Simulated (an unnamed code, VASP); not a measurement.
# B4Ru: VASP beside the unnamed code

```
B Ru
1.0
     3.61941    0.00000    0.00000
     0.00000    3.61941    0.00000
     0.00000    0.00000    3.61941
B Ru
4 1
Direct
  0.32772 0.32772 0.32772
  0.67228 0.67228 0.32772
  0.32772 0.67228 0.67228
  0.67228 0.32772 0.67228
  0.00000 0.00000 0.00000
```

Change from the starting cell: species swapped into the SnI4 type (P-43m, No. 215).

Alike in both runs: functional PBE; k mesh 6 × 6 × 6; occupations gaussian, width 0.1 eV; no spin polarisation.

The unnamed code relaxed the structure, and its values are those at the end. VASP's run is a single point on that final structure, the one shown.

|  | VASP | unnamed code |
| --- | --- | --- |
| version | VASP 6.6.1 | unnamed code |
| potentials or method | VASP PAW PBE potentials, release 64 (B, Ru_pv) | scalar-relativistic, plane waves, PAW |
| plane-wave cutoff (eV) | 520 | 420 |
| valence electrons in the cell | 26 | 28 |

VASP gave:

```
gap on the k mesh at the Fermi level (eV) : none
pressure (GPa)                            : 0.2
rms of the force components (eV/Å)        : 0.003
```

Task: What did the unnamed code give for the same quantities?

Result: gap on the k mesh at the Fermi level (eV): none; pressure (GPa): 0.1; rms of the force components (eV/Å): 0.001.

A gap of «none» marks a metal or a gap that the smearing closes. VASP's potentials hold 26 valence electrons a cell and the unnamed code's 28, so a difference there can come from the potentials and not from the codes.

Run times:

- unnamed code: 36 s of wall time on 1 thread of an Intel Xeon at 2.5 GHz (Skylake/Cascade Lake), started by `dft run input.yaml --threads 1 --pin off --max-ram 2560MiB --backend cpu --events-out ev --progress --plain --runs-dir out`.

Each time is that of a single run on a shared host, so it is rough. The unnamed code's time covers its whole relaxation, of 7 steps. The unnamed code was a development build. These times show the scale of the cost.
